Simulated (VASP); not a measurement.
Input of a VASP 6.6.1 run:

The input INCAR:

```
SYSTEM = ZnSe7
  PREC = Accurate
  ENCUT = 500
  EDIFF = 1E-6
  ISMEAR = 0
  SIGMA = 0.2
  LREAL = .FALSE.
  LASPH = .TRUE.
  NELM = 120
  ALGO = Normal
  ISIF = 2
  LWAVE = .FALSE.
  LCHARG = .FALSE.
  GGA = PE
  NBANDS = 37
  GGA_COMPAT = .FALSE.
```

Contents of KPOINTS:

```
regular mesh
0
G
  4 4 4
  0 0 0
```

POSCAR

```
ZnSe7
1.0
    5.5923253867      0.0000000000      0.0000000000
    0.0000000000      5.5923253867      0.0000000000
    0.0000000000      0.0000000000      5.5923253867
Zn Se
1 7
Direct
    0.5000000000      0.5000000000      0.5000000000
    0.0000000000      0.5000000000      0.5000000000
    0.5000000000      0.0000000000      0.5000000000
    0.5000000000      0.5000000000      0.0000000000
    1.0000000000      0.0000000000      0.0000000000
    0.5000000000      0.0000000000      0.0000000000
    0.0000000000      0.5000000000      0.0000000000
    1.0000000000      0.0000000000      0.5000000000
```

Potentials or basis: VASP PAW PBE potentials, release 64 (Zn, Se).

The run is started by

```sh
$ cat potpaw_PBE.64/Zn/POTCAR potpaw_PBE.64/Se/POTCAR > POTCAR
$ mpirun -np 1 vasp_std > vasp.out
```

Q: Predict the pressure.

A: 0.3 GPa.

Q: Predict the band gap on the k mesh.

A: Zero (bands 27 and 28 overlap by 3.76 eV).

The PBE single point behind this (8 atoms in its input) took 68 s (wall time) on one MPI rank of Intel Xeon 8481C. The host was shared, so the time is rough.
